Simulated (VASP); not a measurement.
Set up this calculation in VASP 6.6.1, as the native input.

| Property | Result |
| --- | --- |
| Task | single point |
| Functional | PBE |
| Potentials or basis | VASP PAW PBE potentials, release 64 (Li_sv, F) |
| Cutoff | 520 eV |
| k mesh | 10 × 10 × 10 |
| Occupations | gaussian, width 0.02 eV |
| Spin | no spin polarisation |
| Dipole correction | no |
| Further INCAR settings | ALGO = Normal; EDIFF = 1e-06; NBANDS = 12 |

The structure of LiF lies in POSCAR:

```
LiF
1.0
    0.0000000000      2.0343030395      2.0343030395
    2.0343030395      0.0000000000      2.0343030395
    2.0343030395      2.0343030395      0.0000000000
Li F
1 1
Direct
    0.5000000000      0.5000000000      0.5000000000
    0.0000000000      0.0000000000      0.0000000000
```

These files were run (other wordings do the same):

INCAR

```
PREC = Accurate
ENCUT = 520
EDIFF = 1E-6
ISMEAR = 0
SIGMA = 0.02
LREAL = False
LASPH = True
NELM = 80
ALGO = Normal
ISIF = 2
LWAVE = False
LCHARG = False
GGA = PE
NBANDS = 12
```

KPOINTS

```
regular mesh
0
Gamma
  10 10 10
```

Potentials or basis: VASP PAW PBE potentials, release 64 (Li_sv, F).

Run with:

```console
$ cat potpaw_PBE.64/Li_sv/POTCAR potpaw_PBE.64/F/POTCAR > POTCAR
$ mpirun -np 1 vasp_std > vasp.out
```

It gave:

```
Band gap on the k mesh : 8.82 eV
```

It took 14 s on 1 thread of Intel(R) Xeon(R) Platinum 8259CL CPU @ 2.50GHz (Skylake/Cascade Lake) (shared host), peak memory 0.13 GiB.
